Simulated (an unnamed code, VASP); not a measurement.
**Ca2S3: VASP beside the unnamed code**

```xyz
5
Lattice="1.9619 1.1327 9.0945 -1.9619 1.1327 9.0945 0.0000 -2.2654 9.0945" Properties=species:S:1:pos:R:3 pbc="T T T"
Ca    0.0000    0.0000   10.9133
Ca    0.0000    0.0000   16.3700
S     0.0000    0.0000    0.0000
S     0.0000    0.0000    5.7159
S     0.0000    0.0000   21.5675
```

Alike in both runs: task single point; functional PBE; k mesh 6 × 6 × 6; occupations gaussian, width 0.1 eV; no spin polarisation.

```csv
,VASP,unnamed code
version,VASP 6.6.1,unnamed code
potentials or method,"VASP PAW PBE potentials, release 64 (Ca_sv, S)","scalar-relativistic, plane waves, PAW"
plane-wave cutoff (eV),520,420
valence electrons in the cell,38,38
```

VASP gave:

* gap on the k mesh at the Fermi level (eV): none
* pressure (GPa): 0.7
* traceless stress, the component that is largest in VASP (GPa): -3.20
* rms of the force components (eV/Å): 0.249

Question: Which values does the unnamed code return?

Answer: gap on the k mesh at the Fermi level (eV): none; pressure (GPa): 0.6; traceless stress, the component that is largest in VASP (GPa): -3.23; rms of the force components (eV/Å): 0.244.

Atom by atom the forces differ by 0.007 eV/Å (rms over components). A gap of «none» marks a metal or a gap that the smearing closes. With one functional, cell and mesh, what is left measures potentials, basis and numerics.

Time and hardware:

- unnamed code: 2.4 s of wall time on 1 thread of an Intel Xeon 6975P-C (Granite Rapids), started by `dft run input.yaml --threads 1 --pin off --max-ram 2560MiB --backend cpu --events-out ev --progress --plain --runs-dir out`.

Each time is that of a single run on a host shared with other jobs, which can slow it. A time includes anything else that the run computed. The unnamed code was a development build.
